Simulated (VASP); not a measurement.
Input of a VASP 6.6.1 run:

The input INCAR:

```
SYSTEM = ZrSe2
ALGO = Normal
DIPOL = 0.5 0.5 0.500
EDIFF = 1E-6
ENCUT = 400
GGA = PE
GGA_COMPAT = .False.
IDIPOL = 3
ISIF = 2
ISMEAR = 0
IVDW = 12
LASPH = .True.
LCHARG = .False.
LDIPOL = .True.
LREAL = .False.
LWAVE = .False.
NBANDS = 19
NELM = 120
NELMDL = -8
PREC = Accurate
SIGMA = 0.02
```

The input KPOINTS:

```
k-points
0
Gamma
  9 9 1
  0 0 0
```

Contents of POSCAR:

```
ZrSe2
1.0
    3.8107922975      0.0000000000      0.0000000000
   -1.9053961487      3.3002429382      0.0000000000
    0.0000000000      0.0000000000     32.0000000000
Zr Se
1 2
Direct
    0.0000000000      0.0000000000      0.5000000000
    0.3333333333      0.6666666667      0.5517219804
    0.3333333333      0.6666666667      0.4482780196
```

Potentials or basis: VASP PAW PBE potentials, release 64 (Zr_sv, Se).

The run is started by

```sh
$ cat potpaw_PBE.64/Zr_sv/POTCAR potpaw_PBE.64/Se/POTCAR > POTCAR
$ mpirun -np 1 vasp_std > vasp.out
```

Question: Estimate the dispersion energy per atom.

Answer: -0.259 eV.

Question: Predict the band gap on the k mesh.

Answer: 0.78 eV, indirect (least direct gap 1.03 eV).

Question: What does it give for the largest force?

Answer: 0.020 eV/Å.

Forces on the atoms (eV/Å):
```
Zr   0.000  0.000  0.000
Se   0.000  0.000  0.020
Se   0.000  0.000 -0.020
```

Caveat: the cell differs from its parent crystal (biaxial strain +0.040, then relaxed in part).

Timing: the PBE+D3(BJ) single point behind this (3 atoms in its input) took 68 s (wall time) on one MPI rank of Intel Xeon 6975P-C (Granite Rapids). The host was shared with other jobs, which can slow a run.
